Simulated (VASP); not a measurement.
# GaP2 (C2/m) in VASP: single point with PBE

Aim: the single point of GaP2 with PBE.

All numbers are computed with VASP 6.6.1; they aren't measurements. Logs are shortened: lines on timing, memory, paths and dates and some standing lists are left out, and cuts for length are marked.

### Step 1. The cell of the first run

Symmetry: C2/m, No. 12, monoclinic system. Conventional cell: a = 5.232 Å, b = 3.023 Å, c = 10.449 Å, α = 90.00°, β = 94.47°, γ = 90.00°. Ga (site symmetry 2/m) has 6 P at 2.55 Å and 6 Ga at 3.02 Å within 3.4 Å. Within 3.4 Å of P (site symmetry m) lie 3 Ga at 2.55 Å and 6 P at 3.02 Å.

The cell was generated, and may not be a known phase.

### Step 2. Single point, PBE

Contents of INCAR:

```
SYSTEM = GaP2
PREC = Accurate
ENCUT = 500
EDIFF = 1E-6
ISMEAR = 0
SIGMA = 0.2
LREAL = .FALSE.
LASPH = .TRUE.
NELM = 120
ALGO = Normal
ISIF = 2
LWAVE = .FALSE.
LCHARG = .FALSE.
GGA = PE
NBANDS = 18
GGA_COMPAT = .FALSE.
```

Contents of KPOINTS:

```
regular mesh
0
G
  7 7 2
  0 0 0
```

Contents of POSCAR:

```
GaP2
1.0
    2.6157571587     -1.5116358743      0.0003086727
    2.6157571587      1.5116358743      0.0003086727
   -0.8154003932      0.0000000000     10.4169274252
Ga P
1 2
Direct
    0.0000000000      0.0000000000      0.0000000000
    0.6942910768      0.6942910768      0.1780686500
    0.3057089232      0.3057089232      0.8219313500
```

Potentials or basis: VASP PAW PBE potentials, release 64 (Ga_d, P).

Run with:

```sh
$ cat potpaw_PBE.64/Ga_d/POTCAR potpaw_PBE.64/P/POTCAR > POTCAR
$ mpirun -np 1 vasp_std > vasp.out
```

OUTCAR:

```text
SYSTEM = GaP2
   PREC = Accurate
   ENCUT = 500
   EDIFF = 1E-6
   ISMEAR = 0
   LREAL = .FALSE.
   LASPH = .TRUE.
   NELM = 120
   ISIF = 2
   GGA = PE

 ion  position               nearest neighbor table
   1  0.000  0.000  0.000-   2 2.55   3 2.55   2 2.55   2 2.55   3 2.55   3 2.55
   2  0.694  0.694  0.178-   1 2.55   1 2.55   1 2.55
   3  0.306  0.306  0.822-   1 2.55   1 2.55   1 2.55

  LATTYP: Found a base centered monoclinic cell.
 ALAT       =     5.2315143538
 B/A-ratio  =     0.5778961012
 C/A-ratio  =     1.9972786689
 COS(beta)  =    -0.0779201208

  Lattice vectors:

 A1 = (   2.6157571587,  -1.5116358743,   0.0003086727)
 A2 = (   2.6157571587,   1.5116358743,   0.0003086727)
 A3 = (  -0.8154003932,   0.0000000000,  10.4169274252)

Analysis of symmetry for initial positions (statically):
=====================================================================
 Subroutine PRICEL returns:
 Original cell was already a primitive cell.

 Routine SETGRP: Setting up the symmetry group for a
 base centered monoclinic supercell.

 Subroutine GETGRP returns: Found  4 space group operations
 (whereof  4 operations were pure point group operations)
 out of a pool of  4 trial point group operations.

The static configuration has the point symmetry C_2h.

Analysis of symmetry for dynamics (positions and initial velocities):
=====================================================================
 Subroutine PRICEL returns:
 Original cell was already a primitive cell.

 Routine SETGRP: Setting up the symmetry group for a
 base centered monoclinic supercell.

 Subroutine GETGRP returns: Found  4 space group operations
 (whereof  4 operations were pure point group operations)
 out of a pool of  4 trial point group operations.

The dynamic configuration has the point symmetry C_2h.

 Subroutine INISYM returns: Found  4 space group operations
 (whereof  4 operations are pure point group operations),
 and found     1 'primitive' translations

----------------------------------------------------------------------------------------

                                     Primitive cell

  volume of cell :      82.3793

  direct lattice vectors                    reciprocal lattice vectors
     2.615757159 -1.511635874  0.000308673     0.191147477 -0.330767487  0.014962351
     2.615757159  1.511635874  0.000308673     0.191147477  0.330767487  0.014962351
    -0.815400393  0.000000000 10.416927425    -0.000011328  0.000000000  0.095996710

  length of vectors
     3.021130356  3.021130356 10.448792025     0.382319710  0.382319710  0.095996711

  position of ions in fractional coordinates (direct lattice)
     0.000000000  0.000000000  0.000000000
     0.694291077  0.694291077  0.178068650
     0.305708923  0.305708923  0.821931350

  ion indices of the primitive-cell ions
   primitive index   ion index
                 1           1
                 2           2
                 3           3

----------------------------------------------------------------------------------------

 KPOINTS: regular mesh

Automatic generation of k-mesh.
 Grid dimensions read from file:
 generate k-points for:    7    7    2

 Generating k-lattice:

  Cartesian coordinates                     Fractional coordinates (reciprocal lattice)
     0.027306782 -0.047252498  0.002137479     0.142857143 -0.000000000  0.000000000
     0.027306782  0.047252498  0.002137479    -0.000000000  0.142857143  0.000000000
    -0.000005664  0.000000000  0.047998355     0.000000000  0.000000000  0.500000000

  Length of vectors
     0.054617101  0.054617101  0.047998355

  Shift w.r.t. Gamma in fractional coordinates (k-lattice)
     0.000000000  0.000000000  0.000000000

 Subroutine IBZKPT returns following result:
 ===========================================

 Found     32 irreducible k-points:

 Following reciprocal coordinates:
            Coordinates               Weight
  0.000000  0.000000  0.000000      1.000000
  0.142857  0.000000 -0.000000      4.000000
  0.285714  0.000000 -0.000000      4.000000
  0.428571  0.000000 -0.000000      4.000000
  0.142857  0.142857 -0.000000      2.000000
  0.285714  0.142857 -0.000000      4.000000
[... 16 lines left out ...]
  0.428571  0.142857  0.500000      4.000000
 -0.428571  0.142857  0.500000      4.000000
 [... further k-points ...]
   k-points           NKPTS =     32   k-points in BZ     NKDIM =     32   number of bands    NBANDS=     18
   number of dos      NEDOS =    301   number of ions     NIONS =      3
   total plane-waves  NPLWV =  46080
   dimension x,y,z NGX =    24 NGY =   24 NGZ =   80
   dimension x,y,z NGXF=    48 NGYF=   48 NGZF=  160
   ions per type =               1   2
   NGX,Y,Z   is equivalent  to a cutoff of  13.21, 13.21, 12.73 a.u.
   NGXF,Y,Z  is equivalent  to a cutoff of  26.41, 26.41, 25.46 a.u.
 SYSTEM =  GaP2
   PREC   = accura    normal or accurate (medium, high low for compatibility)
   ISTART =      0    job   : 0-new  1-cont  2-samecut
   ICHARG =      2    charge: 1-file 2-atom 10-const
   ISPIN  =      1    spin polarized calculation?
   LNONCOLLINEAR =      F non collinear calculations
   LSORBIT =      F    spin-orbit coupling
   LASPH  =      T    aspherical Exc in radial PAW
   ENCUT  =  500.0 eV  36.75 Ry    6.06 a.u.   5.51  5.51 19.05*2*pi/ulx,y,z
   NELM   =    120;   NELMIN=  2; NELMDL= -5     # of ELM steps
   EDIFF  = 0.1E-05   stopping-criterion for ELM
   LREAL  =      F    real-space projection
   EDIFFG = 0.1E-04   stopping-criterion for IOM
   NSW    =      0    number of steps for IOM
   IBRION =     -1    ionic relax: 0-MD 1-quasi-New 2-CG
   NFREE  =      0    steps in history (QN), initial steepest desc. (CG)
   ISIF   =      2    stress and relaxation
   ISYM   =      2    0-nonsym 1-usesym 2-fastsym
   POTIM  = 0.5000    time-step for ionic-motion
   TEBEG  =    0.0;   TEEND  =   0.0 temperature during run
   PSTRESS=    0.0 pullay stress
   NELECT =      23.0000    total number of electrons
   NUPDOWN=      -1.0000    fix difference up-down
   EMIN   =  10.00;   EMAX   =-10.00  energy-range for DOS
   EFERMI =   0.00;   METHOD = LEGACY
   ISMEAR =     0;   SIGMA  =   0.20  broadening in eV -4-tet -1-fermi 0-gaus
   EFERMI_NEDOS =   21; number of points for ismear=-14 and -15
   IALGO  =     38    algorithm
   IMIX   =      4    mixing-type and parameters
     AMIX     =   0.40;   BMIX     =  1.00
     AMIX_MAG =   1.60;   BMIX_MAG =  1.00
  volume/ion in A,a.u.               =      27.46       185.31
  Fermi-wavevector in a.u.,A,eV,Ry     =   1.069986  2.021980 15.576897  1.144870
  Thomas-Fermi vector in A             =   2.205682
   LORBIT       =      0    0 simple, 1 ext, 2 COOP (PROOUT), +10 PAW based schemes
   GGA     = PE    functional components
   LHFCALC =     F    Hartree Fock is set to
   AEXX    =    0.0000 exact exchange contribution
   IVDW    =     0    specifies the selected vdW correction
   LEPSILON=     F    determine dielectric tensor
   LRPA    =     F    only Hartree local field effects (RPA)
 non-spin polarized calculation
 Gauss-broadening in eV      SIGMA  =   0.20
  energy-cutoff  :      500.00
  volume of cell :       82.38
 maximum number of plane-waves:      2136
 NGX is ok and might be reduce to    24
   NGX = 11   NGY = 11   NGZ = 37

 number of electron      22.9999991 magnetization

 Free energy of the ion-electron system (eV)
  ---------------------------------------------------
  ext. energy  EPLUGINS =         0.00000000
  ---------------------------------------------------
  free energy    TOTEN  =       -12.17448725 eV

  energy without entropy =      -12.15318311  energy(sigma->0) =      -12.16383518

 E-fermi :   2.3277     XC(G=0):  -7.7155

 val. band max:        2.0129894833   @ k =  -0.4286   0.1429   0.5000
 cond. band min:       2.4337655466   @ k =   0.4286   0.2857   0.5000
 fundamental gap:      0.4207760633
 Fermi energy:         2.3276797610

 k-point     1 :       0.0000    0.0000    0.0000
  band No.  band energies     occupation
      1     -12.6501      2.00000
      2     -12.6342      2.00000
      3     -12.6331      2.00000
      4     -12.4992      2.00000
      5     -12.4990      2.00000
      6     -11.3925      2.00000
[... 10 lines left out ...]
     17      10.8999      0.00000
     18      10.9173      0.00000

 k-point     2 :       0.1429    0.0000   -0.0000
  band No.  band energies     occupation
      1     -12.6621      2.00000
      2     -12.6210      2.00000
      3     -12.5975      2.00000
      4     -12.5523      2.00000
      5     -12.5051      2.00000
      6     -10.9761      2.00000
[... 10 lines left out ...]
     17       9.3839      0.00000
     18      11.2107      0.00000

 k-point     3 :       0.2857    0.0000   -0.0000
  band No.  band energies     occupation
      1     -12.7412      2.00000
      2     -12.6368      2.00000
      3     -12.5527      2.00000
      4     -12.5375      2.00000
      5     -12.4965      2.00000
      6      -9.7457      2.00000
[... 10 lines left out ...]
     17       9.0527      0.00000
     18       9.2318      0.00000

 k-point     4 :       0.4286    0.0000   -0.0000
  band No.  band energies     occupation
      1     -12.8082      2.00000
      2     -12.6801      2.00000
      3     -12.5421      2.00000
      4     -12.5046      2.00000
      5     -12.4353      2.00000
      6      -7.8942      2.00000
[... 375 lines left out ...]
      4     -12.5511      2.00000
      5     -12.5101      2.00000
      6     -10.1475      2.00000
[... 10 lines left out ...]
     17       8.8432      0.00000
     18      11.1905      0.00000

 k-point    23 :       0.4286    0.1429    0.5000
  band No.  band energies     occupation
      1     -12.7558      2.00000
      2     -12.6421      2.00000
      3     -12.5671      2.00000
      4     -12.5357      2.00000
      5     -12.4730      2.00000
      6      -8.5671      2.00000
[... 10 lines left out ...]
     17       9.4256      0.00000
     18       9.9470      0.00000

 k-point    24 :      -0.4286    0.1429    0.5000
  band No.  band energies     occupation
      1     -12.7823      2.00000
      2     -12.6573      2.00000
      3     -12.5772      2.00000
      4     -12.4978      2.00000
      5     -12.4603      2.00000
      6      -6.9753      2.00000
[... 10 lines left out ...]
     17       8.9427      0.00000
     18      10.4603      0.00000

 [... further k-points ...]

------------------------ aborting loop because EDIFF is reached ----------------------------------------

  FORCE on cell =-STRESS in cart. coord.  units (eV):
  Direction    XX          YY          ZZ          XY          YZ          ZX
  --------------------------------------------------------------------------------------
  -------------------------------------------------------------------------------------
  Total       -0.0311466     -0.0254832     -0.0401704      0.0000000      0.0000000     -0.0000909
  in kB       -0.6057640     -0.4956171     -0.7812650      0.0000000      0.0000000     -0.0017685
  external PRESSURE =      -0.6275487 kB  Pullay stress =       0.0000000 kB

 VOLUME and BASIS-vectors are now :
 -----------------------------------------------------------------------------
  energy-cutoff  :      500.00
  volume of cell :       82.38
      direct lattice vectors                 reciprocal lattice vectors
     2.615757159 -1.511635874  0.000308673     0.191147477 -0.330767487  0.014962351
     2.615757159  1.511635874  0.000308673     0.191147477  0.330767487  0.014962351
    -0.815400393  0.000000000 10.416927425    -0.000011328  0.000000000  0.095996710

 POSITION                                       TOTAL-FORCE (eV/Angst)
 -----------------------------------------------------------------------------------
      0.00000      0.00000      0.00000         0.000000      0.000000     -0.000000
      3.48700      0.00000      1.85536        -0.000040      0.000000     -0.007771
      0.92912      0.00000      8.56219         0.000040      0.000000      0.007771
 -----------------------------------------------------------------------------------
    total drift:                               -0.000000      0.000000     -0.000000

  FREE ENERGIE OF THE ION-ELECTRON SYSTEM (eV)
  ---------------------------------------------------
  free  energy   TOTEN  =       -12.1744872456 eV

  energy  without entropy=      -12.1531831064  energy(sigma->0) =      -12.16383518
```

It took 23 s on 1 thread of Intel Xeon 8481C, shared host; peak memory 0.22 GiB.

What came out:

```yaml
Free_energy: -12.1745 eV
Pressure: -0.1 GPa
Largest_force: 0.008 eV/Å
Band_gap_on_the_k_mesh: zero (an odd number of electrons rules out a gap without spin polarisation)
```

Forces on the atoms (eV/Å):
```
Ga   0.000  0.000  0.000
P    0.000  0.000 -0.008
P    0.000  0.000  0.008
```

Levels at points of the mesh, in eV from the Fermi level:
```
           k point  band 8  band 9  band 10  band 11  band 12  band 13  band 14  band 15
(0.00, 0.00, 0.00)   -7.00   -3.28     1.95     3.55     3.56     3.70     3.71     5.64
(0.00, 0.00, 0.50)   -6.99   -3.31     2.33     3.55     3.56     3.70     3.71     4.24
```

Caveat: an odd number of electrons without spin polarisation forces a metal; a magnetic or distorted state may lie lower.

The gap in the log of VASP goes by the Fermi energy; the results here count the filled bands.